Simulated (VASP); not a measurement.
Wanted: the native input for a VASP 6.6.1 run.

* Task: single point
* Functional: PBE
* Potentials or basis: VASP PAW PBE potentials, release 64 (Pb_d, S)
* Cutoff: 520 eV
* k mesh: 4 × 4 × 4
* Occupations: gaussian, width 0.1 eV
* Spin: no spin polarisation
* Dipole correction: no
* Further INCAR settings: ALGO = Normal; EDIFF = 1e-06; NBANDS = 31

The structure of PbS5 lies in POSCAR:

```
PbS5
1.0
    0.0000000000      4.8218139412      4.8218139412
    4.8218139412      0.0000000000      4.8218139412
    4.8218139412      4.8218139412      0.0000000000
Pb S
1 5
Direct
    0.5000000000      0.5000000000      0.5000000000
    0.3416335949      0.3416335949      0.3416335949
    0.3416335949      0.3416335949      0.9750992152
    0.3416335949      0.9750992152      0.3416335949
    0.9750992152      0.3416335949      0.3416335949
    0.7500000000      0.7500000000      0.7500000000
```

The cell was generated, and may not be a known phase.

The input as run:

INCAR

```
ALGO = Normal
EDIFF = 1E-6
ENCUT = 520
GGA = PE
ISIF = 2
ISMEAR = 0
LASPH = True
LCHARG = True
LELF = True
LREAL = False
LVHAR = True
LWAVE = False
NBANDS = 31
NELM = 60
PREC = Accurate
SIGMA = 0.1
```

KPOINTS

```
k-points
0
Gamma
  4 4 4
```

Potentials or basis: VASP PAW PBE potentials, release 64 (Pb_d, S).

Command:

```console
$ cat potpaw_PBE.64/Pb_d/POTCAR potpaw_PBE.64/S/POTCAR > POTCAR
$ mpirun -np 1 vasp_std > vasp.out
```

It gave:

```json
{"Pressure": "-0.1 GPa", "Largest force": "0.008 eV/Å", "Band gap on the k mesh": "zero (bands 22 and 23 overlap by 0.22 eV)"}
```

Caveat: semilocal functionals underestimate gaps, and a narrow one can read as zero; spin-orbit coupling is left out, which moves the levels of the heavy elements.

Run time: 65 s on 1 thread of Intel(R) Xeon(R) 6975P-C (Granite Rapids), on a shared host, peak memory 0.4 GiB.
